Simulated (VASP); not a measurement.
Crystal: Ag3Sn2Bi2Te12Pb5.

```
CELL_PARAMETERS angstrom
-5.36225 -5.36225 0.00000
0.00000 5.36225 5.36225
-5.36225 5.36225 -5.36225
ATOMIC_POSITIONS crystal
Ag 0.32949 0.16346 0.67161
Ag 0.83308 0.66463 0.66804
Ag 0.17003 0.83621 0.33508
Sn 0.66899 0.33448 0.33403
Sn 0.00239 0.49409 0.99909
Te 0.16368 0.32955 0.83287
Te 0.66514 0.33651 0.83404
Te 0.50031 0.49829 0.49907
Te 0.99872 0.50596 0.49968
Te 0.33194 0.66462 0.16149
Te 0.83643 0.67449 0.16997
Te 0.17128 0.83617 0.83134
Te 0.67061 0.83222 0.83487
Te 0.50458 0.99851 0.50256
Te 0.00305 0.00053 0.50349
Te 0.33351 0.16861 0.16427
Te 0.83026 0.16022 0.16563
Pb 0.50151 0.00124 0.99794
Pb 0.99917 0.99965 0.99958
Pb 0.49935 0.50036 0.00090
Pb 0.32987 0.67040 0.66713
Pb 0.66710 0.83281 0.33214
Bi 0.83231 0.16402 0.66820
Bi 0.16741 0.33466 0.33079
```

| Property | Result |
| --- | --- |
| Program | VASP 6.6.1 |
| Task | relaxation of cell and atoms |
| Functional | PBEsol |
| Potentials or basis | VASP PAW PBE potentials, release 64 (Ag, Sn_d, Te, Pb_d, Bi_d) |
| Cutoff | 600 eV |
| k mesh | 2 × 2 × 2, shifted |
| Occupations | gaussian, width 0.1 eV |
| Spin | no spin polarisation |

At the start: pressure 68.3 GPa; volume 19.27 Å³/atom.

Q: Where does the relaxation end?

A: Over 18 steps the energy falls by 1599.0 meV/atom and the volume is 30.25 Å³/atom (+57.0 %); space group P1 (No. 1, to 0.1 Å) before and after.

Step by step:
| step | energy change (eV) | largest force (eV/Å) | pressure (GPa) | volume (Å³) |
| --- | --- | --- | --- | --- |
| 1 | 0.0000 | 3.9674 | 68.27 | 462.55 |
| 2 | -16.0667 | 0.6601 | -7.75 | 1258.97 |
| 3 | -37.8564 | 0.4983 | -1.64 | 754.88 |
| 4 | -37.9491 | 0.5122 | -0.91 | 742.70 |
| 5 | -37.9827 | 0.5219 | -0.04 | 729.50 |
| 6 | -37.9762 | 0.5182 | -0.46 | 735.68 |
| 7 | -38.0840 | 0.3976 | -0.44 | 734.88 |
| 8 | -38.2799 | 0.2222 | -0.30 | 732.48 |
| 9 | -38.1242 | 0.5698 | 0.29 | 727.65 |
| 10 | -38.3073 | 0.2189 | -0.18 | 731.10 |
| 11 | -38.3409 | 0.1732 | 0.22 | 724.51 |
| 12 | -38.3415 | 0.1822 | 0.29 | 723.46 |
| 13 | -38.3641 | 0.1073 | -0.06 | 727.49 |
| 14 | -38.3654 | 0.1022 | -0.16 | 728.49 |
| 15 | -38.3720 | 0.0725 | 0.05 | 725.23 |
| 16 | -38.3720 | 0.0746 | 0.04 | 725.43 |
| 17 | -38.3745 | 0.0478 | 0.02 | 725.70 |
| 18 | -38.3761 | 0.0340 | -0.01 | 726.07 |

Final structure:
```yaml
crystal:
  lattice:
    - [-6.20013, -6.18458, 0.04952]
    - [-0.05075, 6.18575, 6.20574]
    - [-6.25614, 6.29016, -6.25953]
  atoms:
    - { symbol: Ag, position: [0.33210, 0.16459, 0.66979] }
    - { symbol: Ag, position: [0.83476, 0.66590, 0.66742] }
    - { symbol: Ag, position: [0.16895, 0.83481, 0.33402] }
    - { symbol: Sn, position: [0.66626, 0.33315, 0.33413] }
    - { symbol: Sn, position: [0.99911, 0.50099, 0.98591] }
    - { symbol: Te, position: [0.17195, 0.32620, 0.82519] }
    - { symbol: Te, position: [0.66542, 0.34209, 0.81565] }
    - { symbol: Te, position: [0.50502, 0.48575, 0.51228] }
    - { symbol: Te, position: [0.99388, 0.51625, 0.49747] }
    - { symbol: Te, position: [0.31944, 0.66956, 0.17375] }
    - { symbol: Te, position: [0.85010, 0.66644, 0.17560] }
    - { symbol: Te, position: [0.15506, 0.83612, 0.81882] }
    - { symbol: Te, position: [0.67823, 0.82791, 0.82072] }
    - { symbol: Te, position: [0.48427, 0.00895, 0.50169] }
    - { symbol: Te, position: [0.01690, 0.99194, 0.50753] }
    - { symbol: Te, position: [0.32992, 0.15477, 0.18131] }
    - { symbol: Te, position: [0.83491, 0.17500, 0.16832] }
    - { symbol: Pb, position: [0.49957, 0.00070, 0.98333] }
    - { symbol: Pb, position: [0.00013, 0.99915, 0.00327] }
    - { symbol: Pb, position: [0.50197, 0.50095, 0.01587] }
    - { symbol: Pb, position: [0.33371, 0.66741, 0.66491] }
    - { symbol: Pb, position: [0.66570, 0.83095, 0.34519] }
    - { symbol: Bi, position: [0.83378, 0.16769, 0.65629] }
    - { symbol: Bi, position: [0.16911, 0.33443, 0.34532] }
```

Caveat: the k points lie up to 0.41 Å⁻¹ apart in the final cell, too coarse for converged energies and pressures of a metal; the volume moved by over 15 % at a fixed basis, so the end points are rough; the PAW data sets were made with another functional, which shifts forces and pressure a little; an odd number of electrons without spin polarisation forces a metal; a magnetic or distorted state may lie lower.

Run time: the PBEsol cell relaxation behind this (24 atoms in its input) took 67 min of wall time on one NVIDIA H100 GPU, with one MPI rank of AMD EPYC 7R13 (Zen 3). Command: `mpirun -np 1 vasp_std > vasp.out`. The host and GPU were shared, so the time is rough.
